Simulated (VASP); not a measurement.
# Ir (Fm-3m) in VASP: a series of runs

Ir is run at these levels: PBE; tasks: relaxation of cell and atoms, single point.

Everything below comes from runs of VASP 6.6.1. Logs are shortened: lines on timing, memory, paths and dates and some standing lists are left out, and cuts for length are marked.

## Step 1: The cell of the first run

Symmetry: Fm-3m, No. 225, cubic system. The conventional cell has a = 3.830 Å, b = 3.830 Å, c = 3.830 Å, α = 90.00°, β = 90.00°, γ = 90.00°. Ir (site symmetry m-3m) has 12 Ir at 2.71 Å within 3.6 Å.

## Step 2: Relaxation of cell and atoms, PBE

The input, INCAR:

```
  PREC = Accurate
  ENCUT = 500
  EDIFF = 1E-7
  ISMEAR = 0
  SIGMA = 0.1
  LREAL = False
  LASPH = True
  NELM = 120
  ALGO = Normal
  ISIF = 3
  LWAVE = False
  LCHARG = False
  GGA = PE
  IBRION = 2
  NSW = 100
  EDIFFG = -0.05
  GGA_COMPAT = False
  NELMIN = 4
```

The input, KPOINTS:

```
regular mesh
0
Gamma
  8 8 8
```

The input, POSCAR:

```
Ir
1.0
    0.0000000000      1.9150000000      1.9150000000
    1.9150000000      0.0000000000      1.9150000000
    1.9150000000      1.9150000000      0.0000000000
Ir
1
Direct
    0.0000000000      0.0000000000      0.0000000000
```

Potentials or basis: VASP PAW PBE potentials, release 64 (Ir).

Command:

```console
cat potpaw_PBE.64/Ir/POTCAR > POTCAR
mpirun -np 1 vasp_std > vasp.out
```

OUTCAR:

```text
PREC = Accurate
   ENCUT = 500
   EDIFF = 1E-7
   ISMEAR = 0
   LREAL = False
   LASPH = True
   NELM = 120
   ISIF = 3
   GGA = PE
   IBRION = 2
   NSW = 100
   EDIFFG = -0.05
   NELMIN = 4

 ion  position               nearest neighbor table
   1  0.000  0.000  0.000-

  LATTYP: Found a face centered cubic cell.
 ALAT       =     3.8300000000

  Lattice vectors:

 A1 = (   0.0000000000,   1.9150000000,   1.9150000000)
 A2 = (   1.9150000000,   0.0000000000,   1.9150000000)
 A3 = (   1.9150000000,   1.9150000000,   0.0000000000)

Analysis of symmetry for initial positions (statically):
=====================================================================
 Subroutine PRICEL returns:
 Original cell was already a primitive cell.

 Routine SETGRP: Setting up the symmetry group for a
 face centered cubic supercell.

 Subroutine GETGRP returns: Found 48 space group operations
 (whereof 48 operations were pure point group operations)
 out of a pool of 48 trial point group operations.

The static configuration has the point symmetry O_h .

Analysis of symmetry for dynamics (positions and initial velocities):
=====================================================================
 Subroutine PRICEL returns:
 Original cell was already a primitive cell.

 Routine SETGRP: Setting up the symmetry group for a
 face centered cubic supercell.

 Subroutine GETGRP returns: Found 48 space group operations
 (whereof 48 operations were pure point group operations)
 out of a pool of 48 trial point group operations.

The dynamic configuration has the point symmetry O_h .

 Subroutine INISYM returns: Found 48 space group operations
 (whereof 48 operations are pure point group operations),
 and found     1 'primitive' translations

----------------------------------------------------------------------------------------

                                     Primitive cell

  volume of cell :      14.0455

  direct lattice vectors                    reciprocal lattice vectors
     0.000000000  1.915000000  1.915000000    -0.261096606  0.261096606  0.261096606
     1.915000000  0.000000000  1.915000000     0.261096606 -0.261096606  0.261096606
     1.915000000  1.915000000  0.000000000     0.261096606  0.261096606 -0.261096606

  length of vectors
     2.708218972  2.708218972  2.708218972     0.452232587  0.452232587  0.452232587

  position of ions in fractional coordinates (direct lattice)
     0.000000000  0.000000000  0.000000000

  ion indices of the primitive-cell ions
   primitive index   ion index
                 1           1

[... 60 lines left out ...]
   NGXF,Y,Z  is equivalent  to a cutoff of  24.55, 24.55, 24.55 a.u.
 SYSTEM =  unknown system
   PREC   = accura    normal or accurate (medium, high low for compatibility)
   ISTART =      0    job   : 0-new  1-cont  2-samecut
   ICHARG =      2    charge: 1-file 2-atom 10-const
   ISPIN  =      1    spin polarized calculation?
   LNONCOLLINEAR =      F non collinear calculations
   LSORBIT =      F    spin-orbit coupling
   LASPH  =      T    aspherical Exc in radial PAW
   ENCUT  =  500.0 eV  36.75 Ry    6.06 a.u.   4.94  4.94  4.94*2*pi/ulx,y,z
   NELM   =    120;   NELMIN=  4; NELMDL= -5     # of ELM steps
   EDIFF  = 0.1E-06   stopping-criterion for ELM
   LREAL  =      F    real-space projection
   EDIFFG = -.5E-01   stopping-criterion for IOM
   NSW    =    100    number of steps for IOM
   IBRION =      2    ionic relax: 0-MD 1-quasi-New 2-CG
   NFREE  =      1    steps in history (QN), initial steepest desc. (CG)
   ISIF   =      3    stress and relaxation
   ISYM   =      2    0-nonsym 1-usesym 2-fastsym
   POTIM  = 0.5000    time-step for ionic-motion
   TEBEG  =    0.0;   TEEND  =   0.0 temperature during run
   PSTRESS=    0.0 pullay stress
   NELECT =       9.0000    total number of electrons
   NUPDOWN=      -1.0000    fix difference up-down
   EMIN   =  10.00;   EMAX   =-10.00  energy-range for DOS
   EFERMI =   0.00;   METHOD = LEGACY
   ISMEAR =     0;   SIGMA  =   0.10  broadening in eV -4-tet -1-fermi 0-gaus
   EFERMI_NEDOS =   21; number of points for ismear=-14 and -15
   IALGO  =     38    algorithm
   IMIX   =      4    mixing-type and parameters
     AMIX     =   0.40;   BMIX     =  1.00
     AMIX_MAG =   1.60;   BMIX_MAG =  1.00
  volume/ion in A,a.u.               =      14.05        94.78
  Fermi-wavevector in a.u.,A,eV,Ry     =   1.411379  2.667119 27.102667  1.991990
  Thomas-Fermi vector in A             =   2.533236
   LORBIT       =      0    0 simple, 1 ext, 2 COOP (PROOUT), +10 PAW based schemes
   GGA     = PE    functional components
   LHFCALC =     F    Hartree Fock is set to
   AEXX    =    0.0000 exact exchange contribution
   IVDW    =     0    specifies the selected vdW correction
   LEPSILON=     F    determine dielectric tensor
   LRPA    =     F    only Hartree local field effects (RPA)
 conjugate gradient relaxation of ions
 non-spin polarized calculation
 Gauss-broadening in eV      SIGMA  =   0.10
  energy-cutoff  :      500.00
  volume of cell :       14.05
 maximum number of plane-waves:       368
   NGX =  9   NGY =  9   NGZ =  9

--------------------------------------- Ionic step        1  -------------------------------------------

 number of electron       9.0000000 magnetization

 Free energy of the ion-electron system (eV)
  ---------------------------------------------------
  ext. energy  EPLUGINS =         0.00000000
  ---------------------------------------------------
  free energy    TOTEN  =        -8.75945567 eV

  energy without entropy =       -8.75097520  energy(sigma->0) =       -8.75521543

 E-fermi :  10.5895     XC(G=0): -14.0302

 val. band max:       10.5441927555   @ k =  -0.3750   0.1250   0.0000
 cond. band min:      10.6118554657   @ k =  -0.3750   0.2500   0.0000
 fundamental gap:      0.0676627102
 Fermi energy:        10.5894877443

 k-point     1 :       0.0000    0.0000    0.0000
  band No.  band energies     occupation
      1      -0.6656      2.00000
      2       6.6039      2.00000
      3       6.6039      2.00000
      4       6.6039      2.00000
      5       9.3356      2.00000
      6       9.3356      2.00000
      7      24.8266      0.00000
      8      30.4795      0.00000
[... 357 lines left out ...]
--------------------------------------- Ionic step        4  -------------------------------------------

 number of electron       9.0000000 magnetization

 Free energy of the ion-electron system (eV)
  ---------------------------------------------------
  ext. energy  EPLUGINS =         0.00000000
  ---------------------------------------------------
  free energy    TOTEN  =        -8.78156222 eV

  energy without entropy =       -8.77264554  energy(sigma->0) =       -8.77710388

 E-fermi :   9.9469     XC(G=0): -13.8106

 val. band max:        9.9031264777   @ k =  -0.3750   0.1250   0.0000
 cond. band min:       9.9667098278   @ k =  -0.3750   0.2500   0.0000
 fundamental gap:      0.0635833501
 Fermi energy:         9.9468726240

 k-point     1 :       0.0000    0.0000    0.0000
  band No.  band energies     occupation
      1      -0.9047      2.00000
      2       6.1837      2.00000
      3       6.1837      2.00000
      4       6.1837      2.00000
      5       8.7584      2.00000
      6       8.7584      2.00000
      7      24.2622      0.00000
      8      29.6936      0.00000
[... 281 lines left out ...]
  FREE ENERGIE OF THE ION-ELECTRON SYSTEM (eV)
  ---------------------------------------------------
  free  energy   TOTEN  =        -8.7815622152 eV

  energy  without entropy=       -8.7726455392  energy(sigma->0) =       -8.77710388

 reached required accuracy - stopping structural energy minimisation
```

CONTCAR:

```text
Ir
   1.00000000000000
     0.0000000000000000    1.9387525681176081    1.9387525681176081
     1.9387525681176081    0.0000000000000000    1.9387525681176081
     1.9387525681176081    1.9387525681176081    0.0000000000000000
  Ir
     1
Direct
     0.0000000000000000    0.0000000000000000    0.0000000000000000

  0.00000000E+00  0.00000000E+00  0.00000000E+00
```

It took 13 s on 1 thread of Intel Xeon 8481C, shared host; peak memory 0.13 GiB.

Results:

| Quantity | Value |
| --- | --- |
| Free energy | -8.7816 eV |
| Relaxed volume | 14.57 Å³/atom |
| Relaxed cell | a = 2.742 Å, b = 2.742 Å, c = 2.742 Å, α = 60.00°, β = 60.00°, γ = 60.00° |
| Space group after relaxing (to 0.1 Å) | Fm-3m (No. 225) |
| Energy gained by relaxing | 22.1 meV/atom |
| Ionic steps | 4 |
| Pressure after relaxing | -0.1 GPa |
| Band gap on the k mesh | zero (an odd number of electrons rules out a gap without spin polarisation) |

Step by step:
| step | energy change (eV) | largest force (eV/Å) | pressure (GPa) | volume (Å³) |
| --- | --- | --- | --- | --- |
| 1 | 0.0000 | 0.0000 | 14.02 | 14.05 |
| 2 | 0.2304 | 0.0000 | -33.01 | 16.69 |
| 3 | -0.0220 | 0.0000 | -0.78 | 14.61 |
| 4 | -0.0221 | 0.0000 | -0.07 | 14.57 |

Final structure:
```yaml
crystal:
  lattice:
    - [0.00000, 1.93875, 1.93875]
    - [1.93875, 0.00000, 1.93875]
    - [1.93875, 1.93875, 0.00000]
  atoms:
    - { symbol: Ir, position: [0.00000, 0.00000, 0.00000] }
```

Caveat: spin-orbit coupling is left out, which moves the levels of the heavy elements.

## Step 3: Single point, PBE

This run uses another cell than the first one, of 14.56 Å³/atom.

The input, INCAR:

```
SYSTEM = Ir
ALGO = Normal ; EDIFF = 1E-6
ENCUT = 500 ; GGA = PE
GGA_COMPAT = .False. ; ISIF = 2
ISMEAR = 0 ; LASPH = .True.
LCHARG = .False. ; LREAL = .False.
LWAVE = .False. ; NBANDS = 10
NELM = 120 ; PREC = Accurate
SIGMA = 0.1
```

The input, KPOINTS:

```
k-points
0
Gamma
  8 8 8
  0 0 0
```

The input, POSCAR:

```
Ir
1.0
    0.0000000000      1.9378957047      1.9378957047
    1.9378957047      0.0000000000      1.9378957047
    1.9378957047      1.9378957047      0.0000000000
Ir
1
Direct
    0.0000000000      0.0000000000      0.0000000000
```

Potentials or basis: VASP PAW PBE potentials, release 64 (Ir).

Command:

```console
cat potpaw_PBE.64/Ir/POTCAR > POTCAR
mpirun -np 1 vasp_std > vasp.out
```

OUTCAR:

```text
SYSTEM = Ir
   EDIFF = 1E-6
   ENCUT = 500
   GGA = PE
   ISIF = 2
   ISMEAR = 0
   LASPH = .True.
   LREAL = .False.
   NELM = 120
   PREC = Accurate

 ion  position               nearest neighbor table
   1  0.000  0.000  0.000-

  LATTYP: Found a face centered cubic cell.
 ALAT       =     3.8757914094

  Lattice vectors:

 A1 = (   0.0000000000,   1.9378957047,   1.9378957047)
 A2 = (   1.9378957047,   0.0000000000,   1.9378957047)
 A3 = (   1.9378957047,   1.9378957047,   0.0000000000)

Analysis of symmetry for initial positions (statically):
=====================================================================
 Subroutine PRICEL returns:
 Original cell was already a primitive cell.

 Routine SETGRP: Setting up the symmetry group for a
 face centered cubic supercell.

 Subroutine GETGRP returns: Found 48 space group operations
 (whereof 48 operations were pure point group operations)
 out of a pool of 48 trial point group operations.

The static configuration has the point symmetry O_h .

Analysis of symmetry for dynamics (positions and initial velocities):
=====================================================================
 Subroutine PRICEL returns:
 Original cell was already a primitive cell.

 Routine SETGRP: Setting up the symmetry group for a
 face centered cubic supercell.

 Subroutine GETGRP returns: Found 48 space group operations
 (whereof 48 operations were pure point group operations)
 out of a pool of 48 trial point group operations.

The dynamic configuration has the point symmetry O_h .

 Subroutine INISYM returns: Found 48 space group operations
 (whereof 48 operations are pure point group operations),
 and found     1 'primitive' translations

----------------------------------------------------------------------------------------

                                     Primitive cell
[... 111 lines left out ...]
  Fermi-wavevector in a.u.,A,eV,Ry     =   1.394704  2.635608 26.466029  1.945198
  Thomas-Fermi vector in A             =   2.518227
   LORBIT       =      0    0 simple, 1 ext, 2 COOP (PROOUT), +10 PAW based schemes
   GGA     = PE    functional components
   LHFCALC =     F    Hartree Fock is set to
   AEXX    =    0.0000 exact exchange contribution
   IVDW    =     0    specifies the selected vdW correction
   LEPSILON=     F    determine dielectric tensor
   LRPA    =     F    only Hartree local field effects (RPA)
 non-spin polarized calculation
 Gauss-broadening in eV      SIGMA  =   0.10
  energy-cutoff  :      500.00
  volume of cell :       14.56
 maximum number of plane-waves:       380
   NGX =  9   NGY =  9   NGZ =  9

 number of electron       9.0000000 magnetization

 Free energy of the ion-electron system (eV)
  ---------------------------------------------------
  ext. energy  EPLUGINS =         0.00000000
  ---------------------------------------------------
  free energy    TOTEN  =        -8.78195134 eV

  energy without entropy =       -8.77305048  energy(sigma->0) =       -8.77750091

 E-fermi :   9.9695     XC(G=0): -13.8183

 val. band max:        9.9256818762   @ k =  -0.3750   0.1250   0.0000
 cond. band min:       9.9893841771   @ k =  -0.3750   0.2500   0.0000
 fundamental gap:      0.0637023009
 Fermi energy:         9.9694824586

 k-point     1 :       0.0000    0.0000    0.0000
  band No.  band energies     occupation
      1      -0.8963      2.00000
      2       6.1986      2.00000
      3       6.1986      2.00000
      4       6.1986      2.00000
      5       8.7787      2.00000
      6       8.7787      2.00000
      7      24.2824      0.00000
      8      29.7216      0.00000
      9      29.7216      0.00000
     10      29.7216      0.00000
[... 287 lines left out ...]
 k-point    24 :      -0.3750    0.2500    0.1250
  band No.  band energies     occupation
      1       3.5439      2.00000
      2       4.9198      2.00000
      3       6.4547      2.00000
      4       7.4585      2.00000
      5      10.4689      0.00000
      6      14.9573      0.00000
      7      16.3597      0.00000
      8      25.4768      0.00000
      9      25.4776      0.00000
     10      29.5042      0.00000

 [... further k-points ...]

------------------------ aborting loop because EDIFF is reached ----------------------------------------

  FORCE on cell =-STRESS in cart. coord.  units (eV):
  Direction    XX          YY          ZZ          XY          YZ          ZX
  --------------------------------------------------------------------------------------
  -------------------------------------------------------------------------------------
  Total        0.0362173      0.0362173      0.0362173     -0.0000000     -0.0000000      0.0000000
  in kB        3.9866270      3.9866270      3.9866270     -0.0000000     -0.0000000      0.0000000
  external PRESSURE =       3.9866270 kB  Pullay stress =       0.0000000 kB

 VOLUME and BASIS-vectors are now :
 -----------------------------------------------------------------------------
  energy-cutoff  :      500.00
  volume of cell :       14.56
      direct lattice vectors                 reciprocal lattice vectors
     0.000000000  1.937895705  1.937895705    -0.258011821  0.258011821  0.258011821
     1.937895705  0.000000000  1.937895705     0.258011821 -0.258011821  0.258011821
     1.937895705  1.937895705  0.000000000     0.258011821  0.258011821 -0.258011821

 POSITION                                       TOTAL-FORCE (eV/Angst)
 -----------------------------------------------------------------------------------
      0.00000      0.00000      0.00000         0.000000      0.000000      0.000000
 -----------------------------------------------------------------------------------
    total drift:                                0.000000      0.000000      0.000000

  FREE ENERGIE OF THE ION-ELECTRON SYSTEM (eV)
  ---------------------------------------------------
  free  energy   TOTEN  =        -8.7819513368 eV

  energy  without entropy=       -8.7730504809  energy(sigma->0) =       -8.77750091
```

Wall time 4.1 s (1 thread of Intel Xeon 8481C, shared host); peak memory 0.13 GiB.

Results:

| Quantity | Value |
| --- | --- |
| Free energy | -8.7820 eV |
| Pressure | 0.4 GPa |
| Band gap on the k mesh | zero (an odd number of electrons rules out a gap without spin polarisation) |

Levels at points of the mesh, in eV from the Fermi level:
```tsv
k point	band 1	band 2	band 3	band 4	band 5	band 6	band 7	band 8
(0.00, 0.00, 0.00)	-10.87	-3.77	-3.77	-3.77	-1.19	-1.19	14.31	19.75
(0.50, 0.00, 0.00)	-7.86	-3.86	-3.86	-0.73	0.80	0.80	6.93	13.86
(0.50, 0.50, 0.00)	-7.63	-7.09	0.78	1.35	1.35	1.65	10.08	11.53
```

Caveat: spin-orbit coupling is left out, which moves the levels of the heavy elements.

The gap in the log of VASP goes by the Fermi energy; the results here count the filled bands.